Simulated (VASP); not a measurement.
## TbZr3H: single point with PBE

Crystal: TbZr3H.

```xyz
5
Lattice="5.2088 0.0000 0.0000 0.0000 5.2088 0.0000 0.0000 0.0000 5.3568" Properties=species:S:1:pos:R:3 pbc="T T T"
Tb    0.0000    0.0000    2.6784
Zr    2.6044    0.0000    2.6784
Zr    0.0000    2.6044    2.6784
Zr    0.0000    0.0000    0.0000
H     2.6044    2.6044    2.6784
```

The cell was generated, and may not be a known phase.

```yaml
Program: VASP 6.6.1
Task: single point
Functional: PBE
Potentials_or_basis: VASP PAW PBE potentials, release 64 (Tb_3, Zr_sv, H), 4f in core
Cutoff: 500 eV
k_mesh: 8 × 8 × 8
Occupations: gaussian, width 0.1 eV
Spin: collinear spin, ferromagnetic start
Starting_moments: "[0.21, 0.24, 0.24, 0.3, 0.0] μB"
Dipole_correction: no
Further_INCAR_settings: ALGO = Normal; EDIFF = 1e-06; NBANDS = 35
```

```
Pressure                                              : 0.7 GPa
Band gap on the k mesh                                : zero (filled and empty bands overlap)
Net moment                                            : 0.03 μB per cell
Valence electrons inside the program's atomic spheres : Tb 9.56; Zr 9.83, 9.76 (each value once); H 0.45
```

Stress tensor (GPa, compression positive):
```
0.73 0.00 0.00
0.00 0.73 0.00
0.00 0.00 0.52
```

Levels at points of the mesh, in eV from the Fermi level:
Spin up:
| k point | band 19 | band 20 | band 21 | band 22 | band 23 | band 24 | band 25 | band 26 | band 27 | band 28 |
| --- | --- | --- | --- | --- | --- | --- | --- | --- | --- | --- |
| (0.00, 0.00, 0.00) | -2.44 | -2.44 | -1.53 | -1.28 | -0.58 | -0.47 | 1.49 | 1.60 | 1.60 | 2.23 |
| (0.50, 0.00, 0.00) | -1.67 | -1.52 | -1.30 | -0.49 | -0.49 | 0.34 | 0.41 | 0.42 | 1.22 | 1.37 |
| (0.50, 0.50, 0.00) | -1.26 | -1.21 | -1.21 | -0.03 | 0.12 | 0.12 | 0.12 | 0.52 | 0.52 | 1.13 |
| (0.00, 0.00, 0.50) | -1.60 | -1.60 | -1.58 | -1.36 | 0.18 | 0.24 | 0.42 | 0.42 | 1.19 | 1.52 |
| (0.50, 0.00, 0.50) | -1.37 | -1.10 | -0.95 | -0.42 | -0.04 | 0.13 | 0.23 | 0.26 | 0.94 | 1.30 |
| (0.50, 0.50, 0.50) | -1.00 | -0.89 | 0.01 | 0.01 | 0.15 | 0.15 | 0.38 | 1.28 | 1.94 | 1.95 |
Spin down:
```csv
k point,band 21,band 22,band 23,band 24,band 25,band 26
"(0.00, 0.00, 0.00)",-1.52,-1.27,-0.56,-0.46,1.50,1.60
"(0.50, 0.00, 0.00)",-1.29,-0.49,-0.48,0.34,0.41,0.43
"(0.50, 0.50, 0.00)",-1.21,-0.03,0.12,0.13,0.13,0.52
"(0.00, 0.00, 0.50)",-1.58,-1.36,0.19,0.24,0.42,0.42
"(0.50, 0.00, 0.50)",-0.95,-0.41,-0.03,0.13,0.23,0.27
"(0.50, 0.50, 0.50)",0.02,0.02,0.16,0.16,0.38,1.29
```

Run time: 7.4 min on 1 thread of Intel(R) Xeon(R) 6975P-C (Granite Rapids) (shared host), peak memory 0.67 GiB.

Caveat: the magnetic or orbital state may not be the lowest; spin-orbit coupling is left out, which moves the levels of the heavy elements; the 4f electrons are frozen in the core, so they carry no moment and show no levels. The state reached can hang on the start; a lower one may exist.
